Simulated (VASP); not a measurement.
# InAs (F-43m) in VASP: single point with PBE

Aim: the single point of InAs with PBE.

Program: VASP 6.6.1. These are calculated values, not measurements. Logs are shortened: lines on timing, memory, paths and dates and some standing lists are left out, and cuts for length are marked.

## (1) The cell of the first run

The structure is cubic, space group F-43m (No. 216). The conventional cell has a = 6.186 Å, b = 6.186 Å, c = 6.186 Å, α = 90.00°, β = 90.00°, γ = 90.00°. In (site symmetry -43m) has 4 As at 2.68 Å within 3.5 Å. As (site symmetry -43m) has 4 In at 2.68 Å within 3.5 Å.

## (2) Single point, PBE

Contents of INCAR:

```
SYSTEM = InAs
PREC = Accurate ; ENCUT = 500
EDIFF = 1E-6 ; ISMEAR = 0
SIGMA = 0.1 ; LREAL = .False.
LASPH = .True. ; NELM = 120
ALGO = Normal ; ISIF = 2
LWAVE = .False. ; LCHARG = .False.
GGA = PE ; NBANDS = 16
GGA_COMPAT = .False.
```

Contents of KPOINTS:

```
Automatic mesh
0
Gamma
  12 12 12
  0 0 0
```

Contents of POSCAR:

```
InAs
1.0
    0.0000000000      3.0932296087      3.0932296087
    3.0932296087      0.0000000000      3.0932296087
    3.0932296087      3.0932296087      0.0000000000
In As
1 1
Direct
    0.0000000000      0.0000000000      0.0000000000
    0.2500000000      0.2500000000      0.2500000000
```

Potentials or basis: VASP PAW PBE potentials, release 64 (In_d, As).

On the command line:

```sh
$ cat potpaw_PBE.64/In_d/POTCAR potpaw_PBE.64/As/POTCAR > POTCAR
$ mpirun -np 1 vasp_std > vasp.out
```

OUTCAR:

```text
SYSTEM = InAs
   PREC = Accurate
   ENCUT = 500
   EDIFF = 1E-6
   ISMEAR = 0
   LREAL = .False.
   LASPH = .True.
   NELM = 120
   ISIF = 2
   GGA = PE

 ion  position               nearest neighbor table
   1  0.000  0.000  0.000-   2 2.68   2 2.68   2 2.68   2 2.68
   2  0.250  0.250  0.250-   1 2.68   1 2.68   1 2.68   1 2.68

  LATTYP: Found a face centered cubic cell.
 ALAT       =     6.1864592174

  Lattice vectors:

 A1 = (   0.0000000000,   3.0932296087,   3.0932296087)
 A2 = (   3.0932296087,   0.0000000000,   3.0932296087)
 A3 = (   3.0932296087,   3.0932296087,   0.0000000000)

Analysis of symmetry for initial positions (statically):
=====================================================================
 Subroutine PRICEL returns:
 Original cell was already a primitive cell.

 Routine SETGRP: Setting up the symmetry group for a
 face centered cubic supercell.

 Subroutine GETGRP returns: Found 24 space group operations
 (whereof 24 operations were pure point group operations)
 out of a pool of 48 trial point group operations.

The static configuration has the point symmetry T_d .

Analysis of symmetry for dynamics (positions and initial velocities):
=====================================================================
 Subroutine PRICEL returns:
 Original cell was already a primitive cell.

 Routine SETGRP: Setting up the symmetry group for a
 face centered cubic supercell.

 Subroutine GETGRP returns: Found 24 space group operations
 (whereof 24 operations were pure point group operations)
 out of a pool of 48 trial point group operations.

The dynamic configuration has the point symmetry T_d .

 Subroutine INISYM returns: Found 24 space group operations
 (whereof 24 operations are pure point group operations),
 and found     1 'primitive' translations

----------------------------------------------------------------------------------------

                                     Primitive cell

  volume of cell :      59.1925

  direct lattice vectors                    reciprocal lattice vectors
     0.000000000  3.093229609  3.093229609    -0.161643351  0.161643351  0.161643351
     3.093229609  0.000000000  3.093229609     0.161643351 -0.161643351  0.161643351
     3.093229609  3.093229609  0.000000000     0.161643351  0.161643351 -0.161643351

  length of vectors
     4.374487264  4.374487264  4.374487264     0.279974497  0.279974497  0.279974497

  position of ions in fractional coordinates (direct lattice)
     0.000000000  0.000000000  0.000000000
     0.250000000  0.250000000  0.250000000

[... 77 lines left out ...]
   LREAL  =      F    real-space projection
   EDIFFG = 0.1E-04   stopping-criterion for IOM
   NSW    =      0    number of steps for IOM
   IBRION =     -1    ionic relax: 0-MD 1-quasi-New 2-CG
   NFREE  =      0    steps in history (QN), initial steepest desc. (CG)
   ISIF   =      2    stress and relaxation
   ISYM   =      2    0-nonsym 1-usesym 2-fastsym
   POTIM  = 0.5000    time-step for ionic-motion
   TEBEG  =    0.0;   TEEND  =   0.0 temperature during run
   PSTRESS=    0.0 pullay stress
   NELECT =      18.0000    total number of electrons
   NUPDOWN=      -1.0000    fix difference up-down
   EMIN   =  10.00;   EMAX   =-10.00  energy-range for DOS
   EFERMI =   0.00;   METHOD = LEGACY
   ISMEAR =     0;   SIGMA  =   0.10  broadening in eV -4-tet -1-fermi 0-gaus
   EFERMI_NEDOS =   21; number of points for ismear=-14 and -15
   IALGO  =     38    algorithm
   IMIX   =      4    mixing-type and parameters
     AMIX     =   0.40;   BMIX     =  1.00
     AMIX_MAG =   1.60;   BMIX_MAG =  1.00
  volume/ion in A,a.u.               =      29.60       199.73
  Fermi-wavevector in a.u.,A,eV,Ry     =   1.100889  2.080378 16.489669  1.211956
  Thomas-Fermi vector in A             =   2.237307
   LORBIT       =      0    0 simple, 1 ext, 2 COOP (PROOUT), +10 PAW based schemes
   GGA     = PE    functional components
   LHFCALC =     F    Hartree Fock is set to
   AEXX    =    0.0000 exact exchange contribution
   IVDW    =     0    specifies the selected vdW correction
   LEPSILON=     F    determine dielectric tensor
   LRPA    =     F    only Hartree local field effects (RPA)
 non-spin polarized calculation
 Gauss-broadening in eV      SIGMA  =   0.10
  energy-cutoff  :      500.00
  volume of cell :       59.19
 maximum number of plane-waves:      1524
   NGX = 15   NGY = 15   NGZ = 15

 number of electron      18.0000010 magnetization

 Free energy of the ion-electron system (eV)
  ---------------------------------------------------
  ext. energy  EPLUGINS =         0.00000000
  ---------------------------------------------------
  free energy    TOTEN  =        -7.71979729 eV

  energy without entropy =       -7.71963881  energy(sigma->0) =       -7.71971805

 E-fermi :   3.9058     XC(G=0):  -8.7967

 val. band max:        3.8406384075   @ k =   0.0000   0.0000   0.0000
 cond. band min:       4.4655909794   @ k =   0.0833   0.0000   0.0000
 fundamental gap:      0.6249525719
 Fermi energy:         3.9057972840

 k-point     1 :       0.0000    0.0000    0.0000
  band No.  band energies     occupation
      1     -10.4260      2.00000
      2     -10.4260      2.00000
      3     -10.4260      2.00000
      4     -10.3262      2.00000
      5     -10.3262      2.00000
      6      -7.6010      2.00000
[... 433 lines left out ...]
      3     -10.3918      2.00000
      4     -10.3254      2.00000
      5     -10.3212      2.00000
      6      -6.2032      2.00000
[... 8 lines left out ...]
     15      13.3381      0.00000
     16      13.7584      0.00000

 [... further k-points ...]

------------------------ aborting loop because EDIFF is reached ----------------------------------------

  FORCE on cell =-STRESS in cart. coord.  units (eV):
  Direction    XX          YY          ZZ          XY          YZ          ZX
  --------------------------------------------------------------------------------------
  -------------------------------------------------------------------------------------
  Total        0.0163324      0.0163324      0.0163324      0.0000000      0.0000000      0.0000000
  in kB        0.4420724      0.4420724      0.4420724      0.0000000      0.0000000      0.0000000
  external PRESSURE =       0.4420724 kB  Pullay stress =       0.0000000 kB

 VOLUME and BASIS-vectors are now :
 -----------------------------------------------------------------------------
  energy-cutoff  :      500.00
  volume of cell :       59.19
      direct lattice vectors                 reciprocal lattice vectors
     0.000000000  3.093229609  3.093229609    -0.161643351  0.161643351  0.161643351
     3.093229609  0.000000000  3.093229609     0.161643351 -0.161643351  0.161643351
     3.093229609  3.093229609  0.000000000     0.161643351  0.161643351 -0.161643351

 POSITION                                       TOTAL-FORCE (eV/Angst)
 -----------------------------------------------------------------------------------
      0.00000      0.00000      0.00000         0.000000     -0.000000      0.000000
      1.54661      1.54661      1.54661        -0.000000      0.000000     -0.000000
 -----------------------------------------------------------------------------------
    total drift:                               -0.000000     -0.000000      0.000000

  FREE ENERGIE OF THE ION-ELECTRON SYSTEM (eV)
  ---------------------------------------------------
  free  energy   TOTEN  =        -7.7197972946 eV

  energy  without entropy=       -7.7196388111  energy(sigma->0) =       -7.71971805
```

OSZICAR:

```text
N       E                     dE             d eps       ncg     rms          rms(c)
DAV:   1     0.112214086437E+03    0.11221E+03   -0.81301E+03  2304   0.115E+03
DAV:   2    -0.408258481023E+00   -0.11262E+03   -0.10812E+03  2584   0.286E+02
DAV:   3    -0.777570854621E+01   -0.73675E+01   -0.73382E+01  2928   0.730E+01
DAV:   4    -0.796641050475E+01   -0.19070E+00   -0.19066E+00  3024   0.133E+01
DAV:   5    -0.797455389574E+01   -0.81434E-02   -0.81433E-02  3336   0.227E+00    0.407E+00
DAV:   6    -0.773709566070E+01    0.23746E+00   -0.37092E-01  3672   0.956E+00    0.225E+00
DAV:   7    -0.771760881382E+01    0.19487E-01   -0.10189E-01  3032   0.262E+00    0.704E-01
DAV:   8    -0.771895762708E+01   -0.13488E-02   -0.11640E-02  2912   0.119E+00    0.159E-01
DAV:   9    -0.771958899118E+01   -0.63136E-03   -0.93085E-04  2776   0.270E-01    0.988E-02
DAV:  10    -0.771974734476E+01   -0.15835E-03   -0.17050E-04  3064   0.165E-01    0.530E-02
DAV:  11    -0.771979655805E+01   -0.49213E-04   -0.11323E-04  2720   0.105E-01    0.350E-02
DAV:  12    -0.771979729461E+01   -0.73657E-06   -0.52886E-06  2704   0.222E-02
   1 F= -.77197973E+01 E0= -.77197181E+01  d E =-.158483E-03
```

stdout:

```text
POSCAR found type information on POSCAR InAs
 POSCAR found :  2 types and       2 ions
 scaLAPACK will be used
 LDA part: xc-table for (Slater+PW92), standard interpolation
 POSCAR, INCAR and KPOINTS ok, starting setup
 FFT: planning ... GRIDC
 FFT: planning ... GRID_SOFT
 FFT: planning ... GRID
 WAVECAR not read
 entering main loop
```

It took 47 s on 1 thread of Intel Xeon (Emerald Rapids), shared host; peak memory 0.21 GiB.

Results:

```
Free energy            : -7.7198 eV
Pressure               : 0.0 GPa
Band gap on the k mesh : zero (filled and empty bands touch)
```

Caveat: semilocal functionals underestimate gaps, and a narrow one can read as zero; spin-orbit coupling is left out, which moves the levels of the heavy elements.

The gap in the log of VASP goes by the Fermi energy; the results here count the filled bands.